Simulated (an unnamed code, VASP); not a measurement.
# Two plane-wave programs on C

```
CELL_PARAMETERS angstrom
2.41541 -0.03179 -0.01419
-1.23524 2.10547 0.00724
-0.13769 0.00159 23.46802
ATOMIC_POSITIONS crystal
C 0.12802 0.01642 0.57506
C 0.90561 0.98634 0.43411
C 0.25505 0.66978 0.42525
C 0.71131 0.32747 0.56557
```

Change from the starting cell: all atoms moved at random (sigma 0.3 Å a component), cell strained at random (sigma 0.01).

Alike in both runs: task single point; functional PBE; dispersion D3(BJ); k mesh 24 × 24 × 2; occupations gaussian, width 0.15 eV; no spin polarisation.

|  | VASP | unnamed code |
| --- | --- | --- |
| version | VASP 6.6.1 | unnamed code |
| potentials or method | VASP PAW PBE potentials, release 64 (C) | scalar-relativistic, plane waves, PAW |
| plane-wave cutoff (eV) | 600 | 420 |
| valence electrons in the cell | 16 | 16 |

The unnamed code gave:

* gap on the k mesh at the Fermi level (eV): none
* rms of the force components (eV/Å): 5.372

Q: What did VASP give for the same quantities?

A: gap on the k mesh at the Fermi level (eV): none; rms of the force components (eV/Å): 5.389.

Atom by atom the forces differ by 0.021 eV/Å (rms over components). A gap of «none» marks a metal or a gap that the smearing closes.

Run times:

|  | VASP | unnamed code |
| --- | --- | --- |
| wall time | not given | 44 s |
| run on | 1 core | 1 thread |
| processor | Intel Xeon 6975P-C (Granite Rapids) | Intel Xeon 6975P-C (Granite Rapids) |
| launch command | `mpirun -np 1 vasp_std > vasp.out` | `dft run input.yaml --threads 1 --pin off --max-ram 2560MiB --backend cpu --events-out ev --progress --plain --runs-dir out` |

Each run was timed once on a host shared with other jobs, which can slow it. A run may also have computed things that aren't shown. The unnamed code was a development build.
